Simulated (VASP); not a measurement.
# BAs (I-4m2) in VASP: notebook

The runs below take BAs through single point, with r2SCAN.

All numbers are computed with VASP 6.6.1; they aren't measurements. Logs are shortened: lines on timing, memory, paths and dates and some standing lists are left out, and cuts for length are marked.

### Step 1. The cell of the first run

The structure is tetragonal, space group I-4m2 (No. 119). The conventional cell has a = 3.383 Å, b = 3.383 Å, c = 4.592 Å, α = 90.00°, β = 90.00°, γ = 90.00°. Within 2.7 Å of B (site symmetry -4m2) lie 4 As at 2.04 Å. As (site symmetry -4m2) has 4 B at 2.04 Å within 2.7 Å.

### Step 2. Single point, r2SCAN (strain +0.000 along x and y, -0.040 along z)

File POSCAR:

```
BAs
1.0
    0.0000000000      2.3919171962      2.2962405084
    2.3919171962      0.0000000000      2.2962405084
    2.3919171962      2.3919171962      0.0000000000
B As
1 1
Direct
    0.0000000000      0.0000000000      0.0000000000
    0.7500000000      0.7500000000      0.7500000000
```

File INCAR.step1:

```
  PREC = Accurate
  ENCUT = 520
  ISMEAR = 0
  SIGMA = 0.05
  LREAL = False
  LASPH = True
  NELM = 100
  NBANDS = 11
  GGA = PE
  ALGO = Normal
  EDIFF = 1E-4
  LWAVE = True
  LCHARG = False
```

File INCAR.step2:

```
  PREC = Accurate
  ENCUT = 520
  EDIFF = 1E-6
  ISMEAR = 0
  SIGMA = 0.05
  LREAL = False
  LASPH = True
  NELM = 100
  ALGO = Normal
  ISIF = 2
  LWAVE = False
  LCHARG = False
  METAGGA = R2SCAN
  LMIXTAU = True
  NBANDS = 11
  ISTART = 1
```

File KPOINTS:

```
regular mesh
0
Gamma
  10 10 10
```

Potentials or basis: VASP PAW PBE potentials, release 64 (B, As).

Run with:

```
$ cat potpaw_PBE.64/B/POTCAR potpaw_PBE.64/As/POTCAR > POTCAR
$ cp INCAR.step1 INCAR
$ mpirun -np 1 vasp_std > vasp.out
$ cp INCAR.step2 INCAR
$ mpirun -np 1 vasp_std > vasp.out
```

OUTCAR:

```text
PREC = Accurate
   ENCUT = 520
   EDIFF = 1E-6
   ISMEAR = 0
   LREAL = False
   LASPH = True
   NELM = 100
   ISIF = 2
   METAGGA = R2SCAN
   ISTART = 1

 ion  position               nearest neighbor table
   1  0.000  0.000  0.000-   2 2.04   2 2.04   2 2.04   2 2.04
   2  0.750  0.750  0.750-   1 2.04   1 2.04   1 2.04   1 2.04

  LATTYP: Found a body centered tetragonal cell.
 ALAT       =     3.3826817389
 C/A-ratio  =     1.3576450199

  Lattice vectors:

 A1 = (   0.0000000000,  -2.3919171962,  -2.2962405084)
 A2 = (   0.0000000000,   2.3919171962,  -2.2962405084)
 A3 = (   2.3919171962,   0.0000000000,   2.2962405084)

Analysis of symmetry for initial positions (statically):
=====================================================================
 Subroutine PRICEL returns:
 Original cell was already a primitive cell.

 Routine SETGRP: Setting up the symmetry group for a
 body centered tetragonal supercell.

 Subroutine GETGRP returns: Found  8 space group operations
 (whereof  8 operations were pure point group operations)
 out of a pool of 16 trial point group operations.

The static configuration has the point symmetry D_2d.

Analysis of symmetry for dynamics (positions and initial velocities):
=====================================================================
 Subroutine PRICEL returns:
 Original cell was already a primitive cell.

 Routine SETGRP: Setting up the symmetry group for a
 body centered tetragonal supercell.

 Subroutine GETGRP returns: Found  8 space group operations
 (whereof  8 operations were pure point group operations)
 out of a pool of 16 trial point group operations.

The dynamic configuration has the point symmetry D_2d.

 Subroutine INISYM returns: Found  8 space group operations
 (whereof  8 operations are pure point group operations),
 and found     1 'primitive' translations

----------------------------------------------------------------------------------------

                                     Primitive cell

  volume of cell :      26.2748

  direct lattice vectors                    reciprocal lattice vectors
     0.000000000  2.391917196  2.296240508    -0.209037337  0.209037337  0.217747226
     2.391917196  0.000000000  2.296240508     0.209037337 -0.209037337  0.217747226
     2.391917196  2.391917196  0.000000000     0.209037337  0.209037337 -0.217747226

  length of vectors
     3.315718376  3.315718376  3.382681739     0.367160824  0.367160824  0.367160824

  position of ions in fractional coordinates (direct lattice)
     0.000000000  0.000000000  0.000000000
     0.750000000  0.750000000  0.750000000

  ion indices of the primitive-cell ions
   primitive index   ion index
                 1           1
                 2           2

----------------------------------------------------------------------------------------

 KPOINTS: regular mesh

Automatic generation of k-mesh.
 Grid dimensions read from file:
 generate k-points for:   10   10   10

 Generating k-lattice:

  Cartesian coordinates                     Fractional coordinates (reciprocal lattice)
    -0.020903734  0.020903734  0.021774723     0.100000000  0.000000000  0.000000000
     0.020903734 -0.020903734  0.021774723     0.000000000  0.100000000  0.000000000
     0.020903734  0.020903734 -0.021774723     0.000000000  0.000000000  0.100000000

  Length of vectors
     0.036716082  0.036716082  0.036716082

  Shift w.r.t. Gamma in fractional coordinates (k-lattice)
     0.000000000  0.000000000  0.000000000

 Subroutine IBZKPT returns following result:
 ===========================================

 Found    102 irreducible k-points:

 Following reciprocal coordinates:
            Coordinates               Weight
  0.000000  0.000000  0.000000      1.000000
  0.100000  0.000000  0.000000      8.000000
  0.200000  0.000000  0.000000      8.000000
  0.300000  0.000000  0.000000      8.000000
  0.400000  0.000000  0.000000      8.000000
  0.500000  0.000000  0.000000      4.000000
[... 16 lines left out ...]
  0.300000  0.300000  0.000000      2.000000
  0.400000  0.300000  0.000000      8.000000
 [... further k-points ...]
   k-points           NKPTS =    102   k-points in BZ     NKDIM =    102   number of bands    NBANDS=     11
   number of dos      NEDOS =    301   number of ions     NIONS =      2
   total plane-waves  NPLWV =  21952
   dimension x,y,z NGX =    28 NGY =   28 NGZ =   28
   dimension x,y,z NGXF=    56 NGYF=   56 NGZF=   56
   ions per type =               1   1
   NGX,Y,Z   is equivalent  to a cutoff of  14.04, 14.04, 13.76 a.u.
   NGXF,Y,Z  is equivalent  to a cutoff of  28.08, 28.08, 27.52 a.u.
 SYSTEM =  unknown system
   PREC   = accura    normal or accurate (medium, high low for compatibility)
   ISTART =      1    job   : 0-new  1-cont  2-samecut
   ICHARG =      0    charge: 1-file 2-atom 10-const
   ISPIN  =      1    spin polarized calculation?
   LNONCOLLINEAR =      F non collinear calculations
   LSORBIT =      F    spin-orbit coupling
   LASPH  =      T    aspherical Exc in radial PAW
   ENCUT  =  520.0 eV  38.22 Ry    6.18 a.u.   6.17  6.17  6.29*2*pi/ulx,y,z
   NELM   =    100;   NELMIN=  2; NELMDL=  0     # of ELM steps
   EDIFF  = 0.1E-05   stopping-criterion for ELM
   LREAL  =      F    real-space projection
   EDIFFG = 0.1E-04   stopping-criterion for IOM
   NSW    =      0    number of steps for IOM
   IBRION =     -1    ionic relax: 0-MD 1-quasi-New 2-CG
   NFREE  =      0    steps in history (QN), initial steepest desc. (CG)
   ISIF   =      2    stress and relaxation
   ISYM   =      2    0-nonsym 1-usesym 2-fastsym
   POTIM  = 0.5000    time-step for ionic-motion
   TEBEG  =    0.0;   TEEND  =   0.0 temperature during run
   PSTRESS=    0.0 pullay stress
   NELECT =       8.0000    total number of electrons
   NUPDOWN=      -1.0000    fix difference up-down
   EMIN   =  10.00;   EMAX   =-10.00  energy-range for DOS
   EFERMI =   0.00;   METHOD = LEGACY
   ISMEAR =     0;   SIGMA  =   0.05  broadening in eV -4-tet -1-fermi 0-gaus
   EFERMI_NEDOS =   21; number of points for ismear=-14 and -15
   IALGO  =     38    algorithm
   IMIX   =      4    mixing-type and parameters
     AMIX     =   0.40;   BMIX     =  1.00
     AMIX_MAG =   1.60;   BMIX_MAG =  1.00
  volume/ion in A,a.u.               =      13.14        88.66
  Fermi-wavevector in a.u.,A,eV,Ry     =   1.101349  2.081248 16.503452  1.212970
  Thomas-Fermi vector in A             =   2.237775
   LORBIT       =      0    0 simple, 1 ext, 2 COOP (PROOUT), +10 PAW based schemes
   METAGGA = R2SCAN    functional components
   LHFCALC =     F    Hartree Fock is set to
   AEXX    =    0.0000 exact exchange contribution
   IVDW    =     0    specifies the selected vdW correction
   LEPSILON=     F    determine dielectric tensor
   LRPA    =     F    only Hartree local field effects (RPA)
 non-spin polarized calculation
 Gauss-broadening in eV      SIGMA  =   0.05
  energy-cutoff  :      520.00
  volume of cell :       26.27
 maximum number of plane-waves:       721
 NGX is ok and might be reduce to    28

 number of electron       8.0000001 magnetization

 Free energy of the ion-electron system (eV)
  ---------------------------------------------------
  ext. energy  EPLUGINS =         0.00000000
  ---------------------------------------------------
  free energy    TOTEN  =       -22.21292366 eV

  energy without entropy =      -22.21292366  energy(sigma->0) =      -22.21292366

 E-fermi :   6.9901     XC(G=0): -11.3012

 val. band max:        6.7136862610   @ k =   0.0000   0.0000   0.0000
 cond. band min:       7.3891127299   @ k =   0.4000   0.4000   0.0000
 fundamental gap:      0.6754264690
 Fermi energy:         6.9900609293

 k-point     1 :       0.0000    0.0000    0.0000
  band No.  band energies     occupation
      1     -10.0702      2.00000
      2       6.3032      2.00000
      3       6.3032      2.00000
      4       6.7137      2.00000
      5       9.7445      0.00000
      6      10.0366      0.00000
      7      10.0366      0.00000
      8      12.0673      0.00000
      9      17.0339      0.00000
     10      19.4455      0.00000
     11      20.5024      0.00000

 k-point     2 :       0.1000    0.0000    0.0000
  band No.  band energies     occupation
      1      -9.8918      2.00000
      2       4.9297      2.00000
      3       5.9567      2.00000
      4       6.2697      2.00000
      5      10.0717      0.00000
      6      10.4549      0.00000
      7      10.4610      0.00000
      8      12.8777      0.00000
      9      17.7111      0.00000
     10      18.5294      0.00000
     11      19.2686      0.00000

 k-point     3 :       0.2000    0.0000    0.0000
  band No.  band energies     occupation
      1      -9.3648      2.00000
      2       2.3971      2.00000
      3       5.2911      2.00000
      4       5.6546      2.00000
      5      10.0474      0.00000
      6      11.1771      0.00000
      7      11.1978      0.00000
      8      14.5291      0.00000
      9      17.9850      0.00000
     10      18.2238      0.00000
     11      18.9567      0.00000

 k-point     4 :       0.3000    0.0000    0.0000
  band No.  band energies     occupation
      1      -8.5256      2.00000
      2      -0.0801      2.00000
      3       4.6967      2.00000
      4       5.1316      2.00000
      5       9.7917      0.00000
      6      11.4824      0.00000
      7      11.7386      0.00000
      8      15.8083      0.00000
      9      18.4234      0.00000
     10      18.7517      0.00000
     11      19.2102      0.00000

 k-point     5 :       0.4000    0.0000    0.0000
  band No.  band energies     occupation
      1      -7.5105      2.00000
      2      -2.1258      2.00000
      3       4.3121      2.00000
      4       4.8016      2.00000
      5       9.5977      0.00000
      6      11.4184      0.00000
      7      11.8520      0.00000
      8      16.1479      0.00000
      9      19.4857      0.00000
     10      20.5063      0.00000
     11      20.6438      0.00000
[... 211 lines left out ...]
 k-point    21 :      -0.3000    0.2000    0.0000
  band No.  band energies     occupation
      1      -7.3262      2.00000
      2      -1.0299      2.00000
      3       1.6588      2.00000
      4       4.0064      2.00000
      5       9.9660      0.00000
      6      12.8266      0.00000
      7      13.4934      0.00000
      8      15.5474      0.00000
      9      17.6972      0.00000
     10      19.1535      0.00000
     11      23.2542      0.00000

 k-point    22 :      -0.2000    0.2000    0.0000
  band No.  band energies     occupation
      1      -8.2792      2.00000
      2       0.6787      2.00000
      3       2.2116      2.00000
      4       4.7479      2.00000
      5      10.4864      0.00000
      6      11.9981      0.00000
      7      13.2927      0.00000
      8      14.2455      0.00000
      9      16.7232      0.00000
     10      19.9195      0.00000
     11      21.8613      0.00000

 k-point    23 :       0.3000    0.3000    0.0000
  band No.  band energies     occupation
      1      -7.8736      2.00000
      2       1.1707      2.00000
      3       2.7094      2.00000
      4       2.7094      2.00000
      5       7.6372      0.00000
      6      10.3621      0.00000
      7      15.6693      0.00000
      8      15.6693      0.00000
      9      18.9286      0.00000
     10      21.8986      0.00000
     11      23.2135      0.00000

 k-point    24 :       0.4000    0.3000    0.0000
  band No.  band energies     occupation
      1      -7.0415      2.00000
      2      -0.3020      2.00000
      3       1.9963      2.00000
      4       2.3656      2.00000
      5       7.9515      0.00000
      6       9.9325      0.00000
      7      16.1641      0.00000
      8      16.2713      0.00000
      9      20.0181      0.00000
     10      23.0439      0.00000
     11      23.9381      0.00000

 [... further k-points ...]

------------------------ aborting loop because EDIFF is reached ----------------------------------------

  FORCE on cell =-STRESS in cart. coord.  units (eV):
  Direction    XX          YY          ZZ          XY          YZ          ZX
  --------------------------------------------------------------------------------------
  -------------------------------------------------------------------------------------
  Total        0.5962183      0.5962183      2.0455423      0.0000000     -0.0000000     -0.0000000
  in kB       36.3560094     36.3560094    124.7324305      0.0000000     -0.0000000     -0.0000000
  external PRESSURE =      65.8148164 kB  Pullay stress =       0.0000000 kB

 VOLUME and BASIS-vectors are now :
 -----------------------------------------------------------------------------
  energy-cutoff  :      520.00
  volume of cell :       26.27
      direct lattice vectors                 reciprocal lattice vectors
     0.000000000  2.391917196  2.296240508    -0.209037337  0.209037337  0.217747226
     2.391917196  0.000000000  2.296240508     0.209037337 -0.209037337  0.217747226
     2.391917196  2.391917196  0.000000000     0.209037337  0.209037337 -0.217747226

 POSITION                                       TOTAL-FORCE (eV/Angst)
 -----------------------------------------------------------------------------------
      0.00000      0.00000      0.00000         0.000000      0.000000     -0.000000
      3.58788      3.58788      3.44436        -0.000000     -0.000000      0.000000
 -----------------------------------------------------------------------------------
    total drift:                                0.000000      0.000000      0.000000

  FREE ENERGIE OF THE ION-ELECTRON SYSTEM (eV)
  ---------------------------------------------------
  free  energy   TOTEN  =       -22.2129236638 eV

  energy  without entropy=      -22.2129236638  energy(sigma->0) =      -22.21292366
```

Run time: 2 min. Hardware: 1 thread of AMD EPYC 7R13 (Zen 3), shared host; peak memory 0.15 GiB.

What came out:

```yaml
Free_energy: -22.2129 eV
Pressure: 6.6 GPa
Band_gap_on_the_k_mesh: 0.68 eV (least direct gap 3.03 eV)
```

Stress tensor (GPa, compression positive):
```
 3.64  0.00  0.00
 0.00  3.64  0.00
 0.00  0.00 12.47
```

Caveat: the cell differs from its parent crystal (strain +0.000 along x and y, -0.040 along z); the stress differs along the axes, from 4 to 12 GPa; semilocal functionals underestimate gaps, and a narrow one can read as zero; the PAW data sets were made with another functional, which shifts forces and pressure a little. A k mesh can miss the band edges.

### Step 3. Single point, r2SCAN (strain -0.040 along x and y, +0.080 along z)

File POSCAR:

```
BAs
1.0
    0.0000000000      2.2962405084      2.5832705719
    2.2962405084      0.0000000000      2.5832705719
    2.2962405084      2.2962405084      0.0000000000
B As
1 1
Direct
    0.0000000000      0.0000000000      0.0000000000
    0.7500000000      0.7500000000      0.7500000000
```

File INCAR.step1:

```
SYSTEM = BAs
PREC = Accurate
ENCUT = 520
ISMEAR = 0
SIGMA = 0.05
LREAL = .False.
LASPH = .True.
NELM = 80
NBANDS = 11
GGA = PE
ALGO = Normal
EDIFF = 1E-4
LWAVE = .True.
LCHARG = .False.
```

File INCAR.step2:

```
SYSTEM = BAs
PREC = Accurate
ENCUT = 520
EDIFF = 1E-6
ISMEAR = 0
SIGMA = 0.05
LREAL = .False.
LASPH = .True.
NELM = 80
ALGO = Normal
ISIF = 2
LWAVE = .False.
LCHARG = .False.
METAGGA = R2SCAN
LMIXTAU = .True.
NBANDS = 11
ISTART = 1
```

File KPOINTS:

```
Automatic mesh
0
Gamma
  10 10 10
  0 0 0
```

Potentials or basis: VASP PAW PBE potentials, release 64 (B, As).

Run with:

```
$ cat potpaw_PBE.64/B/POTCAR potpaw_PBE.64/As/POTCAR > POTCAR
$ cp INCAR.step1 INCAR
$ mpirun -np 1 vasp_std > vasp.out
$ cp INCAR.step2 INCAR
$ mpirun -np 1 vasp_std > vasp.out
```

Run time: 1.7 min. Hardware: 1 thread of AMD EPYC 7R13 (Zen 3), shared host; peak memory 0.15 GiB.

Results (log left out):

* Free energy: -22.0598 eV
* Pressure: 1.0 GPa
* Band gap on the k mesh: 0.43 eV (least direct gap 2.80 eV)

Stress tensor (GPa, compression positive):
```
 11.23   0.00   0.00
  0.00  11.23   0.00
  0.00   0.00 -19.54
```

Levels at points of the mesh, in eV from the valence-band top:
```csv
k point,band 2,band 3,band 4,band 5,band 6,band 7
"(0.00, 0.00, 0.00)",-1.38,0.00,0.00,2.80,2.80,3.61
"(0.50, 0.00, 0.00)",-9.68,-3.17,-1.58,1.73,4.97,5.10
"(0.50, 0.50, 0.00)",-10.13,-3.94,-3.94,2.13,2.35,11.51
"(0.50, 0.00, 0.50)",-9.18,-5.20,-4.97,0.74,0.75,10.35
```

Caveat: the cell differs from its parent crystal (strain -0.040 along x and y, +0.080 along z); the stress differs along the axes, from -20 to 11 GPa; semilocal functionals underestimate gaps, and a narrow one can read as zero; the PAW data sets were made with another functional, which shifts forces and pressure a little.

(Continued in part 2 of 2.)

The gap in the log of VASP goes by the Fermi energy; the results here count the filled bands.